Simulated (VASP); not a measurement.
Crystal: AcCuO3.

```xyz
5
Lattice="3.8506 0.0000 0.0000 0.0000 3.8506 0.0000 0.0000 0.0000 3.8506" Properties=species:S:1:pos:R:3 pbc="T T T"
Ac    0.0000    0.0000    0.0000
Cu    1.9253    1.9253    1.9253
O     1.9253    1.9253    0.0000
O     1.9253    0.0000    1.9253
O     0.0000    1.9253    1.9253
```

Base run:

```yaml
Program: VASP 6.6.1
Functional: LDA
Potentials_or_basis: VASP PAW LDA potentials, release 64 (Ac, Cu, O)
Cutoff: 520 eV
k_mesh: 5 × 5 × 5
Occupations: gaussian, width 0.05 eV
Spin: collinear spin
Starting_moments: "[0.0, 2.0, 0.0, 0.0, 0.0] μB"
```

Its results: pressure 0.9 GPa; net moment 0.40 μB per cell.

Task: The run is repeated on the same cell with these changes: further incar settings from ALGO = Normal; EDIFF = 1e-07; NBANDS = 32 to ALGO = Normal; EDIFF = 1e-06; NBANDS = 32; moments at the start from [0.0, 2.0, 0.0, 0.0, 0.0] to [0.0, 0.2, 0.07, 0.07, 0.07]. What comes out?

Result: Pressure 0.9 GPa; net moment 0.00 μB per cell.

Caveats: a moment this small can come from the mesh or the smearing (at least some runs).

Timing: of two timed runs behind this (LDA single point; inputs of 5 atoms), the shorter needed 59 s of wall time and the longer 90 s, on one MPI rank of AMD EPYC 7R43 (Zen 3). Launch command: `mpirun -np 1 vasp_std > vasp.out`. The hosts were shared with other jobs, which can slow a run.
